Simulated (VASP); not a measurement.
Crystal: Tl.

```xyz
2
Lattice="2.1379 1.2343 3.9645 -2.1379 1.2343 3.9645 0.0000 -2.4686 3.9645" Properties=species:S:1:pos:R:3 pbc="T T T"
Tl    0.0000    0.0000    2.7062
Tl    0.0000    0.0000    9.1871
```

```yaml
Program: VASP 6.6.1
Task: relaxation of cell and atoms
Functional: PBE
Potentials_or_basis: VASP PAW PBE potentials, release 64 (Tl_d)
Cutoff: 600 eV
k_mesh: 6 × 6 × 6
Occupations: gaussian, width 0.1 eV
Spin: no spin polarisation
```

At the start: pressure 5.9 GPa; volume 31.38 Å³/atom.

Problem. Where does the relaxation end?

Solution. Over 31 steps the energy falls by 369.9 meV/atom and the volume is 31.18 Å³/atom (-0.7 %); space group R-3m (No. 166, to 0.1 Å) before and after.

The path:
```
step  energy change (eV)  largest force (eV/Å)  pressure (GPa)  volume (Å³)
   1              0.0000                1.6566            5.88        62.77
   2             -0.3421                0.6818           -0.45        73.80
   3             -0.3516                0.5403           -1.28        76.91
   4             -0.3517                0.5594           -1.16        76.45
   5             -0.4044                0.5392           -1.01        74.30
   6             -0.5005                0.1870            0.20        68.09
   7             -0.5016                0.0748            0.61        66.87
   8             -0.5021                0.1147            0.46        67.29
   9             -0.5151                0.0201            0.11        68.16
  10             -0.5183                0.1295           -0.10        68.86
  11             -0.5282                0.1057           -0.04        68.69
  12             -0.5596                0.0087           -0.18        67.94
  13             -0.6212                0.2479            0.14        65.49
  14             -0.6084                0.6482            3.42        57.42
  15             -0.6895                0.5046            0.74        61.98
  16             -0.6751                0.5356            1.67        59.88
  17             -0.6886                0.5027            1.09        60.99
  18             -0.6921                0.4790            0.96        61.12
  19             -0.6952                0.4459            0.76        61.40
  20             -0.6953                0.4374            0.73        61.47
  21             -0.6993                0.4189            0.60        61.66
  22             -0.7096                0.3653            0.27        62.22
  23             -0.7232                0.2644           -0.29        63.34
  24             -0.7257                0.0656           -1.13        65.58
  25             -0.7284                0.1571           -0.82        64.59
  26             -0.7345                0.1067           -0.55        63.84
  27             -0.7382                0.0043            0.03        62.49
  28             -0.7383                0.0173           -0.09        62.73
  29             -0.7383                0.0138           -0.06        62.69
  30             -0.7389                0.0120           -0.04        62.61
  31             -0.7398                0.0067            0.03        62.35
```

Final structure:
```
CELL_PARAMETERS angstrom
1.82084 1.05126 5.42884
-1.82084 1.05126 5.42884
0.00000 -2.10253 5.42884
ATOMIC_POSITIONS crystal
Tl 0.24992 0.24992 0.24992
Tl 0.75008 0.75008 0.75008
```

Caveat: a cell axis changed by over 15 % at a fixed basis, so the end point is rough.

Time and hardware: the PBE cell relaxation behind this (2 atoms in its input) needed 6.1 min on one MPI rank of Intel Xeon 6975P-C (Granite Rapids). Command: `mpirun -np 1 vasp_std > vasp.out`. The host was shared with other jobs, which can slow a run.
